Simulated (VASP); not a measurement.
# B108SbN107 (a cell with a defect) in VASP: single point with PBE

Aim: the single point of B108SbN107 (a cell with a defect) with PBE.

Everything below comes from runs of VASP 6.6.1. Logs are shortened: lines on timing, memory, paths and dates and some standing lists are left out, and cuts for length are marked.

**1. The cell of the first run**

The cell holds a defect, 216 atoms: a = 12.930 Å, b = 12.930 Å, c = 12.991 Å, α = 90.00°, β = 90.00°, γ = 120.00°.

**2. Single point, PBE**

File INCAR:

```
PREC = Accurate ; ENCUT = 520
EDIFF = 1E-6 ; ISMEAR = 0
SIGMA = 0.01 ; LREAL = Auto
LASPH = T ; NELM = 120
ALGO = Normal ; ISIF = 2
LWAVE = F ; LCHARG = F
GGA = PE ; NBANDS = 546
GGA_COMPAT = F ; NCORE = 4
```

File KPOINTS:

```
regular mesh
0
Gamma
  1 1 1
```

File POSCAR:

```
B108SbN107
1.0
   11.1975469267      6.4649067324      0.0000000000
  -11.1975469267      6.4649067324      0.0000000000
    0.0000000000      0.0000000000     12.9909657524
B N Sb
108 107 1
Direct
   -0.0001518930      0.2222365893      0.1207423952
    0.1110276282      0.1111021148      0.1209387420
    0.2221612986     -0.0000776390      0.1207513065
   -0.0005104648      0.1108601812      0.3673533083
    0.1108300683     -0.0004793530      0.3673616109
    0.2207642694      0.2207952973      0.3533920020
[... 208 lines left out ...]
    0.8886202401      0.8885949864      0.6230638238
    0.4441236568      0.4441678197      0.4760083702
```

Potentials or basis: VASP PAW PBE potentials, release 64 (B, N, Sb).

On the command line:

```sh
$ cat potpaw_PBE.64/B/POTCAR potpaw_PBE.64/N/POTCAR potpaw_PBE.64/Sb/POTCAR > POTCAR
$ mpirun -np 4 vasp_gam > vasp.out
```

OUTCAR:

```text
PREC = Accurate
   ENCUT = 520
   EDIFF = 1E-6
   ISMEAR = 0
   LREAL = Auto
   LASPH = T
   NELM = 120
   ISIF = 2
   GGA = PE

 ion  position               nearest neighbor table
   1  1.000  0.222  0.121- 125 1.44 185 1.44 112 1.44
   2  0.111  0.111  0.121- 114 1.44 113 1.44 112 1.44
   3  0.222  1.000  0.121- 148 1.44 138 1.44 113 1.44
   4  0.999  0.111  0.367- 182 1.43 109 1.44 110 1.44
   5  0.111  1.000  0.367- 133 1.43 111 1.44 110 1.44
   6  0.221  0.221  0.353- 110 1.43 145 1.45 123 1.45
[... 47 lines left out ...]
  54  0.568  0.568  0.369- 192 1.43 170 1.43 216 2.12
  55  0.333  0.555  0.654- 178 1.44 132 1.44 165 1.45
  56  0.444  0.444  0.679- 167 1.46 166 1.46 165 1.46 216 2.63
  57  0.555  0.333  0.654- 201 1.44 156 1.44 166 1.45
  58  0.333  0.444  0.891- 162 1.44 129 1.44 163 1.44
  59  0.445  0.333  0.891- 151 1.44 164 1.44 163 1.44
  60  0.556  0.556  0.891- 176 1.44 198 1.44 163 1.44
  61  0.333  0.889  0.121- 171 1.44 149 1.44 138 1.44
  62  0.444  0.778  0.121- 172 1.44 173 1.44 171 1.44
[... 151 lines left out ...]
 214  0.777  0.666  0.636- 104 1.44 105 1.44  91 1.44
 215  0.889  0.889  0.623-  81 1.44  31 1.44 104 1.44
 216  0.444  0.444  0.476-  52 2.12  53 2.12  54 2.12  56 2.63

  LATTYP: Found a hexagonal cell.
 ALAT       =    12.9298134648
 C/A-ratio  =     1.0047295568

  Lattice vectors:

 A1 = (  11.1975469267,   6.4649067324,   0.0000000000)
 A2 = ( -11.1975469267,   6.4649067324,   0.0000000000)
 A3 = (   0.0000000000,   0.0000000000,  12.9909657524)

Analysis of symmetry for initial positions (statically):
=====================================================================
 Subroutine PRICEL returns:
 Original cell was already a primitive cell.

 Routine SETGRP: Setting up the symmetry group for a
 hexagonal supercell.

 Subroutine GETGRP returns: Found  1 space group operations
 (whereof  1 operations were pure point group operations)
 out of a pool of 24 trial point group operations.

The static configuration has the point symmetry C_1 .

Analysis of symmetry for dynamics (positions and initial velocities):
=====================================================================
 Subroutine PRICEL returns:
 Original cell was already a primitive cell.

 Routine SETGRP: Setting up the symmetry group for a
 hexagonal supercell.

 Subroutine GETGRP returns: Found  1 space group operations
 (whereof  1 operations were pure point group operations)
 out of a pool of 24 trial point group operations.

The dynamic configuration has the point symmetry C_1 .

 Subroutine INISYM returns: Found  1 space group operations
 (whereof  1 operations are pure point group operations),
 and found     1 'primitive' translations

----------------------------------------------------------------------------------------

                                     Primitive cell

  volume of cell :    1880.8605

  direct lattice vectors                    reciprocal lattice vectors
    11.197546927  6.464906732  0.000000000     0.044652637  0.077340636  0.000000000
   -11.197546927  6.464906732  0.000000000    -0.044652637  0.077340636  0.000000000
     0.000000000  0.000000000 12.990965752     0.000000000  0.000000000  0.076976571

  length of vectors
    12.929813465 12.929813465 12.990965752     0.089305274  0.089305274  0.076976571

  position of ions in fractional coordinates (direct lattice)
     0.999848107  0.222236589  0.120742395
     0.111027628  0.111102115  0.120938742
     0.222161299  0.999922361  0.120751306
     0.999489535  0.110860181  0.367353308
     0.110830068  0.999520647  0.367361611
     0.220764269  0.220795297  0.353392002
[... 127 lines left out ...]
     0.110851196  0.777548712  0.373718289
     0.221169687  0.667100762  0.365516832
   k-points           NKPTS =      1   k-points in BZ     NKDIM =      1   number of bands    NBANDS=    546
   number of dos      NEDOS =    301   number of ions     NIONS =    216
   total plane-waves  NPLWV = 903168
   dimension x,y,z NGX =    96 NGY =   96 NGZ =   98
   dimension x,y,z NGXF=   192 NGYF=  192 NGZF=  196
   ions per type =             108 107   1
   NGX,Y,Z   is equivalent  to a cutoff of  12.34, 12.34, 12.54 a.u.
   NGXF,Y,Z  is equivalent  to a cutoff of  24.69, 24.69, 25.08 a.u.
 SYSTEM =  unknown system
   PREC   = accura    normal or accurate (medium, high low for compatibility)
   ISTART =      0    job   : 0-new  1-cont  2-samecut
   ICHARG =      2    charge: 1-file 2-atom 10-const
   ISPIN  =      1    spin polarized calculation?
   LNONCOLLINEAR =      F non collinear calculations
   LSORBIT =      F    spin-orbit coupling
   LASPH  =      T    aspherical Exc in radial PAW
   ENCUT  =  520.0 eV  38.22 Ry    6.18 a.u.  24.04 24.04 24.15*2*pi/ulx,y,z
   NELM   =    120;   NELMIN=  2; NELMDL= -5     # of ELM steps
   EDIFF  = 0.1E-05   stopping-criterion for ELM
   LREAL  =      T    real-space projection
   EDIFFG = 0.1E-04   stopping-criterion for IOM
   NSW    =      0    number of steps for IOM
   IBRION =     -1    ionic relax: 0-MD 1-quasi-New 2-CG
   NFREE  =      0    steps in history (QN), initial steepest desc. (CG)
   ISIF   =      2    stress and relaxation
   ISYM   =      2    0-nonsym 1-usesym 2-fastsym
   POTIM  = 0.5000    time-step for ionic-motion
   TEBEG  =    0.0;   TEEND  =   0.0 temperature during run
   PSTRESS=    0.0 pullay stress
   NELECT =     864.0000    total number of electrons
   NUPDOWN=      -1.0000    fix difference up-down
   EMIN   =  10.00;   EMAX   =-10.00  energy-range for DOS
   EFERMI =   0.00;   METHOD = LEGACY
   ISMEAR =     0;   SIGMA  =   0.01  broadening in eV -4-tet -1-fermi 0-gaus
   EFERMI_NEDOS =   21; number of points for ismear=-14 and -15
   IALGO  =     38    algorithm
   IMIX   =      4    mixing-type and parameters
     AMIX     =   0.40;   BMIX     =  1.00
     AMIX_MAG =   1.60;   BMIX_MAG =  1.00
  volume/ion in A,a.u.               =       8.71        58.76
  Fermi-wavevector in a.u.,A,eV,Ry     =   1.263166  2.387038 21.709310  1.595589
  Thomas-Fermi vector in A             =   2.396537
   LORBIT       =      0    0 simple, 1 ext, 2 COOP (PROOUT), +10 PAW based schemes
   GGA     = PE    functional components
   LHFCALC =     F    Hartree Fock is set to
   AEXX    =    0.0000 exact exchange contribution
   IVDW    =     0    specifies the selected vdW correction
   LEPSILON=     F    determine dielectric tensor
   LRPA    =     F    only Hartree local field effects (RPA)
 non-spin polarized calculation
 Gauss-broadening in eV      SIGMA  =   0.01
  energy-cutoff  :      520.00
  volume of cell :     1880.86
 maximum number of plane-waves:     25255
   NGX = 49   NGY = 49   NGZ = 49

 number of electron     864.0000000 magnetization

 Free energy of the ion-electron system (eV)
  ---------------------------------------------------
  ext. energy  EPLUGINS =         0.00000000
  ---------------------------------------------------
  free energy    TOTEN  =     -1881.59160139 eV

  energy without entropy =    -1881.59160139  energy(sigma->0) =    -1881.59160139

 E-fermi :   3.5685     XC(G=0): -10.3077

 val. band max:        3.4976623922   @ k =   0.0000   0.0000   0.0000
 cond. band min:       6.4617992662   @ k =   0.0000   0.0000   0.0000
 fundamental gap:      2.9641368741
 Fermi energy:         3.5685172639

 k-point     1 :       0.0000    0.0000    0.0000
  band No.  band energies     occupation
      1     -15.2764      2.00000
      2     -15.1195      2.00000
      3     -15.0671      2.00000
      4     -14.8870      2.00000
      5     -14.5682      2.00000
      6     -14.5682      2.00000
[... 436 lines left out ...]
    443       7.3279      0.00000
    444       7.3805      0.00000
 [bands above 444 left out]

------------------------ aborting loop because EDIFF is reached ----------------------------------------

  FORCE on cell =-STRESS in cart. coord.  units (eV):
  Direction    XX          YY          ZZ          XY          YZ          ZX
  --------------------------------------------------------------------------------------
  -------------------------------------------------------------------------------------
  Total      132.9544760    132.9406200     61.8563349     -0.0092931      0.0215951      0.0069549
  in kB      113.2548885    113.2430855     52.6912107     -0.0079162      0.0183954      0.0059244
  external PRESSURE =      93.0630615 kB  Pullay stress =       0.0000000 kB

 VOLUME and BASIS-vectors are now :
 -----------------------------------------------------------------------------
  energy-cutoff  :      520.00
  volume of cell :     1880.86
      direct lattice vectors                 reciprocal lattice vectors
    11.197546927  6.464906732  0.000000000     0.044652637  0.077340636  0.000000000
   -11.197546927  6.464906732  0.000000000    -0.044652637  0.077340636  0.000000000
     0.000000000  0.000000000 12.990965752     0.000000000  0.000000000  0.076976571

 POSITION                                       TOTAL-FORCE (eV/Angst)
 -----------------------------------------------------------------------------------
      8.70734      7.90066      1.56856         0.002004     -0.000045      0.001337
     -0.00083      1.43605      1.57111         0.000219      0.002273      0.000863
     -8.70902      7.90066      1.56868        -0.001757     -0.000311      0.001197
      9.95047      7.17831      4.77227        -0.000023      0.003923      0.002357
     -9.95115      7.17831      4.77238         0.000087      0.004089      0.002404
     -0.00035      2.85464      4.59090        -0.000307      0.003899     -0.014187
[... 208 lines left out ...]
      0.00028     11.48953      8.09420        -0.000003     -0.000369      0.000085
     -0.00049      5.74272      6.18381         0.001182      0.011750      0.272268
 -----------------------------------------------------------------------------------
    total drift:                                0.005794      0.024456      0.009832

  FREE ENERGIE OF THE ION-ELECTRON SYSTEM (eV)
  ---------------------------------------------------
  free  energy   TOTEN  =     -1881.5916013919 eV

  energy  without entropy=    -1881.5916013919  energy(sigma->0) =    -1881.59160139
```

Wall time 13 min (4 MPI ranks of Intel Xeon Platinum 8259CL at 2.50GHz (Skylake/Cascade Lake), shared host); peak memory 0.59 GiB.

What came out:

* Free energy: -1881.5916 eV
* Pressure: 9.3 GPa
* Largest force: 0.273 eV/Å
* Band gap on the k mesh: 2.96 eV

Stress tensor (GPa, compression positive):
```
11.33  0.00  0.00
 0.00 11.32  0.00
 0.00  0.00  5.27
```

Caveat: the k points lie up to 0.56 Å⁻¹ apart; spin-orbit coupling is left out, which moves the levels of the heavy elements.
